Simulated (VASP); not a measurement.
Wanted: the native input for a VASP 6.6.1 run.

```
Task                   : single point
Functional             : PBE
Potentials or basis    : VASP PAW PBE potentials, release 64 (Nd_3, Y_sv, Cl), 4f in core
Cutoff                 : 500 eV
k mesh                 : 3 × 4 × 4
Occupations            : gaussian, width 0.2 eV
Spin                   : no spin polarisation
Dipole correction      : no
Further INCAR settings : ALGO = Normal; EDIFF = 1e-06; NBANDS = 34
```

The structure of Nd2Y2Cl lies in POSCAR:

```
Nd2Y2Cl
1.0
    7.1118899037      0.0000000000      0.0000000000
    0.0000000000      4.5786246799      3.4048785599
    0.0000000000     -4.5786246799      3.4048785599
Nd Y Cl
2 2 1
Direct
    0.7510169932      0.0664025259      0.0664025259
    0.2489830068      0.0664025259      0.0664025259
    0.0000000000      0.5225582080     -0.0886081771
    0.0000000000     -0.0886081771      0.5225582080
    0.0000000000      0.4055171573      0.4055171573
```

The cell was generated, and may not be a known phase.

The input as run:

INCAR

```
SYSTEM = Nd2Y2Cl
PREC = Accurate
ENCUT = 500
EDIFF = 1E-6
ISMEAR = 0
SIGMA = 0.2
LREAL = .False.
LASPH = .True.
NELM = 200
ALGO = Normal
ISIF = 2
LWAVE = .False.
LCHARG = .False.
GGA = PE
NBANDS = 34
GGA_COMPAT = .False.
LMAXMIX = 6
```

KPOINTS

```
Automatic mesh
0
Gamma
  3 4 4
  0 0 0
```

Potentials or basis: VASP PAW PBE potentials, release 64 (Nd_3, Y_sv, Cl), 4f in core.

Launch:

```console
$ cat potpaw_PBE.64/Nd_3/POTCAR potpaw_PBE.64/Y_sv/POTCAR potpaw_PBE.64/Cl/POTCAR > POTCAR
$ mpirun -np 1 vasp_std > vasp.out
```

Results of the run:

* Pressure: 0.0 GPa
* Largest force: 0.048 eV/Å
* Band gap on the k mesh: zero (an odd number of electrons rules out a gap without spin polarisation)

Caveat: spin-orbit coupling is left out, which moves the levels of the heavy elements; the 4f electrons are frozen in the core, so they carry no moment and show no levels; the run has no spin polarisation.

Wall time 2.6 min on 1 thread of Intel(R) Xeon(R) 6975P-C (Granite Rapids), with other jobs on the host, peak memory 0.35 GiB.
